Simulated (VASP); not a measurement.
# EuTe2 (R-3m) in VASP: single point with PBE

Aim: the single point of EuTe2 with PBE.

All numbers are computed with VASP 6.6.1; they aren't measurements. Logs are shortened: lines on timing, memory, paths and dates and some standing lists are left out, and cuts for length are marked.

**1. The cell of the first run**

It takes space group R-3m (No. 166, trigonal). The conventional cell has a = 5.348 Å, b = 5.348 Å, c = 13.128 Å, α = 90.00°, β = 90.00°, γ = 120.00°. Eu (site symmetry -3m) has 8 Te at 3.28 Å within 4.3 Å. Within 4.3 Å of Te (site symmetry 3m) lie 4 Eu at 3.28 Å and 6 Te at 3.78 to 3.79 Å.

**2. Single point, PBE, collinear spin, ferromagnetic start**

INCAR reads:

```
SYSTEM = EuTe2
ALGO = Normal
EDIFF = 1E-7
ENCUT = 520
GGA = PE
ISIF = 2
ISMEAR = 0
ISPIN = 2
LASPH = .True.
LCHARG = .False.
LMAXMIX = 6
LORBIT = 11
LREAL = .False.
LWAVE = .False.
MAGMOM = 7.34 0 0
NBANDS = 26
NELM = 150
PREC = Accurate
SIGMA = 0.05
```

KPOINTS reads:

```
k-points
0
Gamma
  8 8 8
  0 0 0
```

POSCAR reads:

```
EuTe2
1.0
    2.6741017667      1.5438933748      4.3758484053
   -2.6741017667      1.5438933748      4.3758484053
    0.0000000000     -3.0877867497      4.3758484053
Eu Te
1 2
Direct
    0.0000000000      0.0000000000      0.0000000000
    0.2498291478      0.2498291478      0.2498291478
    0.7501708522      0.7501708522      0.7501708522
```

Potentials or basis: VASP PAW PBE potentials, release 64 (Eu, Te).

Launch:

```
> cat potpaw_PBE.64/Eu/POTCAR potpaw_PBE.64/Te/POTCAR > POTCAR
> mpirun -np 1 vasp_std > vasp.out
```

OUTCAR:

```text
SYSTEM = EuTe2
   EDIFF = 1E-7
   ENCUT = 520
   GGA = PE
   ISIF = 2
   ISMEAR = 0
   ISPIN = 2
   LASPH = .True.
   LORBIT = 11
   LREAL = .False.
   NELM = 150
   PREC = Accurate

 ion  position               nearest neighbor table
   1  0.000  0.000  0.000-   3 3.28   2 3.28   3 3.28   3 3.28   2 3.28   2 3.28   3 3.28   2 3.28

   2  0.250  0.250  0.250-   1 3.28   1 3.28   1 3.28   1 3.28
   3  0.750  0.750  0.750-   1 3.28   1 3.28   1 3.28   1 3.28

  LATTYP: Found a trigonal (rhomboedric) cell.
 ALAT       =     5.3556023263
 COS(alpha) =     0.5013805510

  Lattice vectors:

 A1 = (   2.6741017667,   1.5438933748,   4.3758484053)
 A2 = (  -2.6741017667,   1.5438933748,   4.3758484053)
 A3 = (   0.0000000000,  -3.0877867497,   4.3758484053)

Analysis of symmetry for initial positions (statically):
=====================================================================
 Subroutine PRICEL returns:
 Original cell was already a primitive cell.

 Routine SETGRP: Setting up the symmetry group for a
 trigonal (rhombohedral) supercell.

 Subroutine GETGRP returns: Found 12 space group operations
 (whereof 12 operations were pure point group operations)
 out of a pool of 12 trial point group operations.

The static configuration has the point symmetry D_3d.

Analysis of symmetry for dynamics (positions and initial velocities):
=====================================================================
 Subroutine PRICEL returns:
 Original cell was already a primitive cell.

 Routine SETGRP: Setting up the symmetry group for a
 trigonal (rhombohedral) supercell.

 Subroutine GETGRP returns: Found 12 space group operations
 (whereof 12 operations were pure point group operations)
 out of a pool of 12 trial point group operations.

The dynamic configuration has the point symmetry D_3d.

Analysis of structural, dynamic, and magnetic symmetry:
=====================================================================
 Subroutine PRICEL returns:
 Original cell was already a primitive cell.

 Routine SETGRP: Setting up the symmetry group for a
 trigonal (rhombohedral) supercell.

 Subroutine GETGRP returns: Found 12 space group operations
 (whereof 12 operations were pure point group operations)
 out of a pool of 12 trial point group operations.

The overall configuration has the point symmetry D_3d.

 Subroutine INISYM returns: Found 12 space group operations
 (whereof 12 operations are pure point group operations),
 and found     1 'primitive' translations

----------------------------------------------------------------------------------------

                                     Primitive cell

  volume of cell :     108.3949

  direct lattice vectors                    reciprocal lattice vectors
     2.674101767  1.543893375  4.375848405     0.186978673  0.107952187  0.076175704
    -2.674101767  1.543893375  4.375848405    -0.186978673  0.107952187  0.076175704
     0.000000000 -3.087786750  4.375848405     0.000000000 -0.215904374  0.076175704

  length of vectors
     5.355602326  5.355602326  5.355602326     0.228948546  0.228948546  0.228948546

  position of ions in fractional coordinates (direct lattice)
     0.000000000  0.000000000  0.000000000
     0.249829148  0.249829148  0.249829148
     0.750170852  0.750170852  0.750170852

  ion indices of the primitive-cell ions
   primitive index   ion index
                 1           1
                 2           2
                 3           3

----------------------------------------------------------------------------------------

 KPOINTS: k-points

Automatic generation of k-mesh.
 Grid dimensions read from file:
 generate k-points for:    8    8    8

 Generating k-lattice:

  Cartesian coordinates                     Fractional coordinates (reciprocal lattice)
     0.023372334  0.013494023  0.009521963     0.125000000  0.000000000  0.000000000
    -0.023372334  0.013494023  0.009521963     0.000000000  0.125000000  0.000000000
     0.000000000 -0.026988047  0.009521963     0.000000000  0.000000000  0.125000000

  Length of vectors
     0.028618568  0.028618568  0.028618568

  Shift w.r.t. Gamma in fractional coordinates (k-lattice)
     0.000000000  0.000000000  0.000000000

 Subroutine IBZKPT returns following result:
 ===========================================

 Found     65 irreducible k-points:

 Following reciprocal coordinates:
            Coordinates               Weight
  0.000000  0.000000  0.000000      1.000000
  0.125000 -0.000000 -0.000000      6.000000
  0.250000 -0.000000 -0.000000      6.000000
  0.375000 -0.000000 -0.000000      6.000000
  0.500000 -0.000000 -0.000000      3.000000
  0.125000  0.125000  0.000000      6.000000
[... 16 lines left out ...]
  0.250000  0.125000  0.125000      6.000000
  0.375000  0.125000  0.125000      6.000000
 [... further k-points ...]
   k-points           NKPTS =     65   k-points in BZ     NKDIM =     65   number of bands    NBANDS=     26
   number of dos      NEDOS =    301   number of ions     NIONS =      3
   total plane-waves  NPLWV =  64000
   dimension x,y,z NGX =    40 NGY =   40 NGZ =   40
   dimension x,y,z NGXF=    80 NGYF=   80 NGZF=   80
   ions per type =               1   2
   NGX,Y,Z   is equivalent  to a cutoff of  12.42, 12.42, 12.42 a.u.
   NGXF,Y,Z  is equivalent  to a cutoff of  24.83, 24.83, 24.83 a.u.
 SYSTEM =  EuTe2
   PREC   = accura    normal or accurate (medium, high low for compatibility)
   ISTART =      0    job   : 0-new  1-cont  2-samecut
   ICHARG =      2    charge: 1-file 2-atom 10-const
   ISPIN  =      2    spin polarized calculation?
   LNONCOLLINEAR =      F non collinear calculations
   LSORBIT =      F    spin-orbit coupling
   LASPH  =      T    aspherical Exc in radial PAW
   ENCUT  =  520.0 eV  38.22 Ry    6.18 a.u.   9.96  9.96  9.96*2*pi/ulx,y,z
   NELM   =    150;   NELMIN=  2; NELMDL= -5     # of ELM steps
   EDIFF  = 0.1E-06   stopping-criterion for ELM
   LREAL  =      F    real-space projection
   EDIFFG = 0.1E-05   stopping-criterion for IOM
   NSW    =      0    number of steps for IOM
   IBRION =     -1    ionic relax: 0-MD 1-quasi-New 2-CG
   NFREE  =      0    steps in history (QN), initial steepest desc. (CG)
   ISIF   =      2    stress and relaxation
   ISYM   =      2    0-nonsym 1-usesym 2-fastsym
   POTIM  = 0.5000    time-step for ionic-motion
   TEBEG  =    0.0;   TEEND  =   0.0 temperature during run
   PSTRESS=    0.0 pullay stress
   NELECT =      29.0000    total number of electrons
   NUPDOWN=      -1.0000    fix difference up-down
   EMIN   =  10.00;   EMAX   =-10.00  energy-range for DOS
   EFERMI =   0.00;   METHOD = LEGACY
   ISMEAR =     0;   SIGMA  =   0.05  broadening in eV -4-tet -1-fermi 0-gaus
   EFERMI_NEDOS =   21; number of points for ismear=-14 and -15
   IALGO  =     38    algorithm
   IMIX   =      4    mixing-type and parameters
     AMIX     =   0.40;   BMIX     =  1.00
     AMIX_MAG =   1.60;   BMIX_MAG =  1.00
  volume/ion in A,a.u.               =      36.13       243.83
  Fermi-wavevector in a.u.,A,eV,Ry     =   1.054884  1.993441 15.140286  1.112780
  Thomas-Fermi vector in A             =   2.190061
   LORBIT       =     11    0 simple, 1 ext, 2 COOP (PROOUT), +10 PAW based schemes
   GGA     = PE    functional components
   LHFCALC =     F    Hartree Fock is set to
   AEXX    =    0.0000 exact exchange contribution
   IVDW    =     0    specifies the selected vdW correction
   LEPSILON=     F    determine dielectric tensor
   LRPA    =     F    only Hartree local field effects (RPA)
 spin polarized calculation
 Gauss-broadening in eV      SIGMA  =   0.05
  energy-cutoff  :      520.00
  volume of cell :      108.39
 maximum number of plane-waves:      2936
   NGX = 19   NGY = 19   NGZ = 19

 number of electron      29.0000003 magnetization       6.8798192

 Free energy of the ion-electron system (eV)
  ---------------------------------------------------
  ext. energy  EPLUGINS =         0.00000000
  ---------------------------------------------------
  free energy    TOTEN  =       -20.41354804 eV

  energy without entropy =      -20.40579903  energy(sigma->0) =      -20.40967354

 E-fermi :   3.6705     XC(G=0):  -8.8634

 val. band max:        3.6679055996   @ k =   0.3750   0.2500  -0.0000
 cond. band min:       3.6716318624   @ k =  -0.2500  -0.2500   0.1250
 fundamental gap:      0.0037262628
 Fermi energy:         3.6704550687

 spin component 1

 k-point     1 :       0.0000    0.0000    0.0000
  band No.  band energies     occupation
      1     -37.5155      1.00000
      2     -16.2090      1.00000
      3     -16.2087      1.00000
      4     -16.2087      1.00000
      5      -7.5676      1.00000
      6      -5.5652      1.00000
[... 18 lines left out ...]
     25       8.5022      0.00000
     26       9.8361      0.00000
[... 644 lines left out ...]
      4     -16.2118      1.00000
      5      -7.0975      1.00000
      6      -6.0577      1.00000
[... 18 lines left out ...]
     25       9.4042      0.00000
     26      10.0710      0.00000

 [... further k-points ...]

 spin component 2

 k-point     1 :       0.0000    0.0000    0.0000
  band No.  band energies     occupation
      1     -34.4968      1.00000
      2     -14.0399      1.00000
      3     -14.0399      1.00000
      4     -14.0399      1.00000
      5      -7.5058      1.00000
      6      -5.5265      1.00000
[... 18 lines left out ...]
     25       8.8813      0.00000
     26      10.7745      0.00000
[... 644 lines left out ...]
      4     -14.0447      1.00000
      5      -7.0185      1.00000
      6      -6.0053      1.00000
[... 18 lines left out ...]
     25      10.0266      0.00000
     26      10.5164      0.00000

 [... further k-points ...]

------------------------ aborting loop because EDIFF is reached ----------------------------------------

  FORCE on cell =-STRESS in cart. coord.  units (eV):
  Direction    XX          YY          ZZ          XY          YZ          ZX
  --------------------------------------------------------------------------------------
  -------------------------------------------------------------------------------------
  Total       -0.0325879     -0.0325879     -0.0384916      0.0000000      0.0000000      0.0000000
  in kB       -0.4816792     -0.4816792     -0.5689424      0.0000000      0.0000000      0.0000000
  external PRESSURE =      -0.5107669 kB  Pullay stress =       0.0000000 kB

 VOLUME and BASIS-vectors are now :
 -----------------------------------------------------------------------------
  energy-cutoff  :      520.00
  volume of cell :      108.39
      direct lattice vectors                 reciprocal lattice vectors
     2.674101767  1.543893375  4.375848405     0.186978673  0.107952187  0.076175704
    -2.674101767  1.543893375  4.375848405    -0.186978673  0.107952187  0.076175704
     0.000000000 -3.087786750  4.375848405     0.000000000 -0.215904374  0.076175704

 POSITION                                       TOTAL-FORCE (eV/Angst)
 -----------------------------------------------------------------------------------
      0.00000      0.00000      0.00000         0.000000      0.000000      0.000000
      0.00000     -0.00000      3.27964         0.000000     -0.000000      0.001662
      0.00000     -0.00000      9.84790         0.000000      0.000000     -0.001662
 -----------------------------------------------------------------------------------
    total drift:                                0.000000     -0.000000      0.000000

  FREE ENERGIE OF THE ION-ELECTRON SYSTEM (eV)
  ---------------------------------------------------
  free  energy   TOTEN  =       -20.4135480428 eV

  energy  without entropy=      -20.4057990303  energy(sigma->0) =      -20.40967354

 total charge

# of ion       s       p       d       f       tot
--------------------------------------------------
    1        2.037   5.737   0.356   6.530  14.660
    2        1.383   1.972   0.017   0.000   3.372
    3        1.383   1.972   0.017   0.000   3.372
--------------------------------------------------
tot          4.803   9.681   0.389   6.530  21.404

 magnetization (x)

# of ion       s       p       d       f       tot
--------------------------------------------------
    1       -0.011  -0.110   0.084   6.493   6.456
    2       -0.002   0.026   0.002   0.000   0.025
    3       -0.002   0.026   0.002   0.000   0.025
--------------------------------------------------
tot         -0.015  -0.058   0.087   6.493   6.506
```

It took 25 min on 1 thread of AMD EPYC 7R13 (Zen 3), shared host; peak memory 0.48 GiB.

What came out:

```yaml
Free_energy: -20.4135 eV
Pressure: -0.1 GPa
Net_moment: 6.88 μB per cell
Site_moments: Eu +6.46; Te +0.03 μB
Valence_electrons_inside_the_program's_atomic_spheres: Eu 14.66; Te 3.37
```

Levels at points of the mesh, in eV from the Fermi level:
Spin up:
| k point | band 15 | band 16 | band 17 | band 18 | band 19 | band 20 | band 21 | band 22 |
| --- | --- | --- | --- | --- | --- | --- | --- | --- |
| (0.00, 0.00, 0.00) | -0.39 | -0.22 | 0.50 | 0.50 | 0.50 | 2.25 | 2.25 | 3.97 |
| (0.50, 0.00, 0.00) | -0.37 | -0.33 | -0.19 | -0.19 | -0.11 | 2.74 | 2.75 | 3.89 |
| (0.50, 0.50, 0.00) | -0.30 | -0.30 | -0.21 | -0.20 | 1.40 | 1.71 | 3.29 | 3.93 |
| (0.50, 0.50, 0.50) | -0.37 | -0.32 | -0.19 | -0.19 | -0.11 | 2.74 | 2.74 | 3.87 |
Spin down:
```
           k point  band 8  band 9  band 10  band 11  band 12  band 13  band 14  band 15
(0.00, 0.00, 0.00)   -2.79   -2.79     0.21     0.21     0.22     2.79     2.79     4.24
(0.50, 0.00, 0.00)   -2.07   -1.85    -1.51    -1.23    -1.22     3.43     3.44     4.05
(0.50, 0.50, 0.00)   -2.57   -2.57     0.02     0.03     1.05     2.17     4.10     4.13
(0.50, 0.50, 0.50)   -2.06   -1.85    -1.50    -1.23    -1.23     3.43     3.43     4.05
```

Caveat: spin-orbit coupling is left out, which moves the levels of the heavy elements; a cell with one magnetic atom can't hold antiferromagnetic order, which such compounds often take; semilocal functionals describe open f shells poorly, which spoils levels, moments and volumes. The state reached can hang on the start; a lower one may exist.
